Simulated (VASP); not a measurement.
# Re (P6_3/mmc) in VASP: single point with LDA

Aim: the single point of Re with LDA.

Everything below comes from runs of VASP 6.6.1. Logs are shortened: lines on timing, memory, paths and dates and some standing lists are left out, and cuts for length are marked.

### Step 1. The cell of the first run

The structure is hexagonal, space group P6_3/mmc (No. 194). The conventional cell has a = 2.740 Å, b = 2.740 Å, c = 4.414 Å, α = 90.00°, β = 90.00°, γ = 120.00°. Re (site symmetry -6m2) has 12 Re at 2.72 to 2.74 Å within 3.6 Å.

### Step 2. Single point, LDA, non-collinear spin, zero start, spin-orbit coupling

INCAR

```
SYSTEM = Re
ALGO     = Normal         ! electronic algorithm
EDIFF    = 1E-7           ! SCF threshold, eV
ENCUT    = 520            ! plane-wave cutoff, eV
GGA_COMPAT= .False.      
ISIF     = 2              ! what is computed and relaxed
ISMEAR   = -1             ! smearing method
LASPH    = .True.         ! aspherical terms in the spheres
LCHARG   = .False.        ! write CHGCAR
LMAXMIX  = 4              ! l up to which the mixer works
LNONCOLLINEAR= .True.         ! non-collinear magnetism
LORBIT   = 11             ! projections on sites
LORBMOM  = .True.       
LREAL    = .False.        ! projectors in reciprocal space
LSORBIT  = .True.         ! spin-orbit coupling
LWAVE    = .False.        ! write WAVECAR
MAGMOM   = 0 0 0 0 0 0    ! initial moments
NBANDS   = 26             ! bands
NELM     = 150            ! most SCF steps
PREC     = Accurate       ! precision mode
SIGMA    = 0.05           ! smearing width, eV
```

KPOINTS

```
k-points
0
Gamma
  17 17 9
  0 0 0
```

POSCAR

```
Re
1.0
    2.7402295740      0.0000000000      0.0000000000
   -1.3701147870      2.3731084233      0.0000000000
    0.0000000000      0.0000000000      4.4144400698
Re
2
Direct
    0.3333333333      0.6666666667      0.2500000000
    0.6666666667      0.3333333333      0.7500000000
```

Potentials or basis: VASP PAW LDA potentials, release 64 (Re).

Launch:

```bash
> cat potpaw_LDA.64/Re/POTCAR > POTCAR
> mpirun -np 1 vasp_ncl > vasp.out
```

OUTCAR:

```text
SYSTEM = Re
   EDIFF = 1E-7
   ENCUT = 520
   ISIF = 2
   ISMEAR = -1
   LASPH = .True.
   LNONCOLLINEAR = .True.
   LORBIT = 11
   LREAL = .False.
   LSORBIT = .True.
   NELM = 150
   PREC = Accurate

 ion  position               nearest neighbor table
   1  0.333  0.667  0.250-   2 2.72   2 2.72   2 2.72   2 2.72   2 2.72   2 2.72
   2  0.667  0.333  0.750-   1 2.72   1 2.72   1 2.72   1 2.72   1 2.72   1 2.72

  LATTYP: Found a hexagonal cell.
 ALAT       =     2.7402295740
 C/A-ratio  =     1.6109745372

  Lattice vectors:

 A1 = (   2.7402295740,   0.0000000000,   0.0000000000)
 A2 = (  -1.3701147870,   2.3731084233,   0.0000000000)
 A3 = (   0.0000000000,   0.0000000000,   4.4144400698)

Analysis of symmetry for initial positions (statically):
=====================================================================
 Subroutine PRICEL returns:
 Original cell was already a primitive cell.

 Routine SETGRP: Setting up the symmetry group for a
 hexagonal supercell.

 Subroutine GETGRP returns: Found 24 space group operations
 (whereof 12 operations were pure point group operations)
 out of a pool of 24 trial point group operations.

The static configuration has the point symmetry D_3d.
 The point group associated with its full space group is D_6h.

Analysis of symmetry for dynamics (positions and initial velocities):
=====================================================================
 Subroutine PRICEL returns:
 Original cell was already a primitive cell.

 Routine SETGRP: Setting up the symmetry group for a
 hexagonal supercell.

 Subroutine GETGRP returns: Found 24 space group operations
 (whereof 12 operations were pure point group operations)
 out of a pool of 24 trial point group operations.

The dynamic configuration has the point symmetry D_3d.
 The point group associated with its full space group is D_6h.

Analysis of structural, dynamic, and magnetic symmetry:
=====================================================================
 Subroutine PRICEL returns:
 Original cell was already a primitive cell.

 Routine SETGRP: Setting up the symmetry group for a
 hexagonal supercell.

 Subroutine GETGRP returns: Found 24 space group operations
 (whereof 12 operations were pure point group operations)
 out of a pool of 24 trial point group operations.

The overall configuration has the point symmetry D_3d.
 The point group associated with its full space group is D_6h.

 Subroutine INISYM returns: Found 24 space group operations
 (whereof 12 operations are pure point group operations),
 and found     1 'primitive' translations

----------------------------------------------------------------------------------------

                                     Primitive cell

  volume of cell :      28.7065

  direct lattice vectors                    reciprocal lattice vectors
     2.740229574  0.000000000  0.000000000     0.364932927  0.210694124  0.000000000
    -1.370114787  2.373108423  0.000000000     0.000000000  0.421388248  0.000000000
     0.000000000  0.000000000  4.414440070     0.000000000  0.000000000  0.226529296

  length of vectors
     2.740229574  2.740229574  4.414440070     0.421388248  0.421388248  0.226529296

  position of ions in fractional coordinates (direct lattice)
     0.333333333  0.666666667  0.250000000
     0.666666667  0.333333333  0.750000000

  ion indices of the primitive-cell ions
   primitive index   ion index
                 1           1
                 2           2

----------------------------------------------------------------------------------------

 KPOINTS: k-points

Automatic generation of k-mesh.
 Grid dimensions read from file:
 generate k-points for:   17   17    9

 Generating k-lattice:

  Cartesian coordinates                     Fractional coordinates (reciprocal lattice)
     0.021466643  0.012393772  0.000000000     0.058823529 -0.000000000  0.000000000
     0.000000000  0.024787544  0.000000000     0.000000000  0.058823529  0.000000000
     0.000000000  0.000000000  0.025169922     0.000000000  0.000000000  0.111111111

  Length of vectors
     0.024787544  0.024787544  0.025169922

  Shift w.r.t. Gamma in fractional coordinates (k-lattice)
     0.000000000  0.000000000  0.000000000

 Subroutine IBZKPT returns following result:
 ===========================================

 Found    165 irreducible k-points:

 Following reciprocal coordinates:
            Coordinates               Weight
  0.000000  0.000000  0.000000      1.000000
[... 58 lines left out ...]
   EFERMI_NEDOS =   21; number of points for ismear=-14 and -15
   IALGO  =     38    algorithm
   IMIX   =      4    mixing-type and parameters
     AMIX     =   0.40;   BMIX     =  1.00
     AMIX_MAG =   1.60;   BMIX_MAG =  1.00
  volume/ion in A,a.u.               =      14.35        96.86
  Fermi-wavevector in a.u.,A,eV,Ry     =   1.288618  2.435135 22.592961  1.660536
  Thomas-Fermi vector in A             =   2.420561
   LORBIT       =     11    0 simple, 1 ext, 2 COOP (PROOUT), +10 PAW based schemes
   GGA     = CA    functional components
   LHFCALC =     F    Hartree Fock is set to
   AEXX    =    0.0000 exact exchange contribution
   IVDW    =     0    specifies the selected vdW correction
   LEPSILON=     F    determine dielectric tensor
   LRPA    =     F    only Hartree local field effects (RPA)
  energy-cutoff  :      520.00
  volume of cell :       28.71
 maximum number of plane-waves:      1576
   NGX = 11   NGY = 11   NGZ = 17

 number of electron      14.0000001 magnetization       0.0000000      0.0000000      0.0000000

 number of electron      14.0000001 magnetization      -0.0000000     -0.0000000      0.0000000

 number of electron      14.0000001 magnetization      -0.0000000     -0.0000000     -0.0000000

 number of electron      14.0000001 magnetization      -0.0000000      0.0000000      0.0000000

 Free energy of the ion-electron system (eV)
  ---------------------------------------------------
  ext. energy  EPLUGINS =         0.00000000
  ---------------------------------------------------
  free energy    TOTEN  =       -28.20558054 eV

  energy without entropy =      -28.19416538  energy(sigma->0) =      -28.19987296

 E-fermi :   8.1823     XC(G=0): -13.9750

 val. band max:        8.1778096758   @ k =   0.3529   0.1176   0.3333
 cond. band min:       8.1928660994   @ k =   0.1765   0.1176   0.4444
 fundamental gap:      0.0150564235
 Fermi energy:         8.1822773533

 k-point     1 :       0.0000    0.0000    0.0000
  band No.  band energies     occupation
      1      -1.7945      1.00000
      2      -1.7945      1.00000
      3       1.3687      1.00000
      4       1.3687      1.00000
      5       6.1275      1.00000
      6       6.1275      1.00000
[... 685 lines left out ...]
     25      18.7286      0.00000
     26      18.7286      0.00000

 [... further k-points ...]

------------------------ aborting loop because EDIFF is reached ----------------------------------------

  FORCE on cell =-STRESS in cart. coord.  units (eV):
  Direction    XX          YY          ZZ          XY          YZ          ZX
  --------------------------------------------------------------------------------------
  -------------------------------------------------------------------------------------
  Total        0.2839387      0.2839387      0.2452068     -0.0000000     -0.0000000      0.0000000
  in kB       15.8472878     15.8472878     13.6855693     -0.0000000     -0.0000000      0.0000000
  external PRESSURE =      15.1267150 kB  Pullay stress =       0.0000000 kB

 VOLUME and BASIS-vectors are now :
 -----------------------------------------------------------------------------
  energy-cutoff  :      520.00
  volume of cell :       28.71
      direct lattice vectors                 reciprocal lattice vectors
     2.740229574  0.000000000  0.000000000     0.364932927  0.210694124  0.000000000
    -1.370114787  2.373108423  0.000000000     0.000000000  0.421388248  0.000000000
     0.000000000  0.000000000  4.414440070     0.000000000  0.000000000  0.226529296

 POSITION                                       TOTAL-FORCE (eV/Angst)
 -----------------------------------------------------------------------------------
     -0.00000      1.58207      1.10361        -0.000000      0.000000     -0.000000
      1.37011      0.79104      3.31083         0.000000      0.000000      0.000000
 -----------------------------------------------------------------------------------
    total drift:                               -0.000000     -0.000000      0.000000

  FREE ENERGIE OF THE ION-ELECTRON SYSTEM (eV)
  ---------------------------------------------------
  free  energy   TOTEN  =       -28.2055805404 eV

  energy  without entropy=      -28.1941653781  energy(sigma->0) =      -28.19987296

 orbital moment (x)

 # of ion     p       d       tot
 ----------------------------------------
  1         0.000   0.000   0.000
  2         0.000  -0.000  -0.000
 ----------------------------------------
            0.000   0.000   0.000

 orbital moment (y)

 # of ion     p       d       tot
 ----------------------------------------
  1         0.000  -0.000  -0.000
  2        -0.000   0.000   0.000
 ----------------------------------------
            0.000   0.000   0.000

 orbital moment (z)

 # of ion     p       d       tot
 ----------------------------------------
  1         0.000   0.000   0.000
  2         0.000   0.000   0.000
 ----------------------------------------
            0.000   0.000   0.000

 Spin-Orbit-Coupling matrix elements

 Ion:    1  E_soc:     -0.6739381
 l=   1
     0.0000000    -0.0441823    -0.0436917
    -0.0441823     0.0000000    -0.0441823
    -0.0436917    -0.0441823     0.0000000
 l=   2
     0.0000000    -0.0132026     0.0000000    -0.0132026    -0.0549367
    -0.0132026     0.0000000    -0.0418720    -0.0134214    -0.0132026
     0.0000000    -0.0418720     0.0000000    -0.0418720     0.0000000
    -0.0132026    -0.0134214    -0.0418720     0.0000000    -0.0132026
    -0.0549367    -0.0132026     0.0000000    -0.0132026     0.0000000
 l=   3
     0.0000000     0.0000000     0.0000000     0.0000000     0.0000000     0.0000000     0.0000000
     0.0000000     0.0000000     0.0000000     0.0000000     0.0000000     0.0000000     0.0000000
     0.0000000     0.0000000     0.0000000     0.0000000     0.0000000     0.0000000     0.0000000
     0.0000000     0.0000000     0.0000000     0.0000000     0.0000000     0.0000000     0.0000000
     0.0000000     0.0000000     0.0000000     0.0000000     0.0000000     0.0000000     0.0000000
     0.0000000     0.0000000     0.0000000     0.0000000     0.0000000     0.0000000     0.0000000
     0.0000000     0.0000000     0.0000000     0.0000000     0.0000000     0.0000000     0.0000000

 Ion:    2  E_soc:     -0.6739381
 l=   1
     0.0000000    -0.0441823    -0.0436917
    -0.0441823     0.0000000    -0.0441823
    -0.0436917    -0.0441823     0.0000000
 l=   2
     0.0000000    -0.0132026     0.0000000    -0.0132026    -0.0549367
    -0.0132026     0.0000000    -0.0418720    -0.0134214    -0.0132026
     0.0000000    -0.0418720     0.0000000    -0.0418720     0.0000000
    -0.0132026    -0.0134214    -0.0418720     0.0000000    -0.0132026
    -0.0549367    -0.0132026     0.0000000    -0.0132026     0.0000000
 l=   3
     0.0000000     0.0000000     0.0000000     0.0000000     0.0000000     0.0000000     0.0000000
     0.0000000     0.0000000     0.0000000     0.0000000     0.0000000     0.0000000     0.0000000
     0.0000000     0.0000000     0.0000000     0.0000000     0.0000000     0.0000000     0.0000000
     0.0000000     0.0000000     0.0000000     0.0000000     0.0000000     0.0000000     0.0000000
     0.0000000     0.0000000     0.0000000     0.0000000     0.0000000     0.0000000     0.0000000
     0.0000000     0.0000000     0.0000000     0.0000000     0.0000000     0.0000000     0.0000000
     0.0000000     0.0000000     0.0000000     0.0000000     0.0000000     0.0000000     0.0000000

 total charge

# of ion       s       p       d       tot
------------------------------------------
    1        0.636   0.705   4.914   6.255
    2        0.636   0.705   4.914   6.255
--------------------------------------------------
tot          1.272   1.410   9.828  12.510

 magnetization (x)

# of ion       s       p       d       tot
------------------------------------------
    1        0.000   0.000   0.000   0.000
    2        0.000   0.000   0.000   0.000
--------------------------------------------------
tot          0.000   0.000   0.000   0.000

 magnetization (y)

# of ion       s       p       d       tot
------------------------------------------
    1       -0.000   0.000   0.000   0.000
    2       -0.000   0.000   0.000   0.000
--------------------------------------------------
tot         -0.000   0.000   0.000   0.000

 magnetization (z)

# of ion       s       p       d       tot
------------------------------------------
    1        0.000   0.000   0.000   0.000
    2        0.000   0.000   0.000   0.000
--------------------------------------------------
tot          0.000   0.000   0.000   0.000
```

Wall time 1.8 min (1 thread of Intel Xeon 6975P-C (Granite Rapids), shared host); peak memory 0.3 GiB.

Results:

```yaml
Free_energy: -28.2056 eV
Pressure: 1.5 GPa
Net_moment: 0.00 μB per cell
Valence_electrons_inside_the_program's_atomic_spheres: Re 6.25
```

Stress tensor (GPa, compression positive):
```
1.58 0.00 0.00
0.00 1.58 0.00
0.00 0.00 1.37
```

Moments on the atoms (μB; x, y, z):
```
Re  0.00 0.00 0.00
Re  0.00 0.00 0.00
```
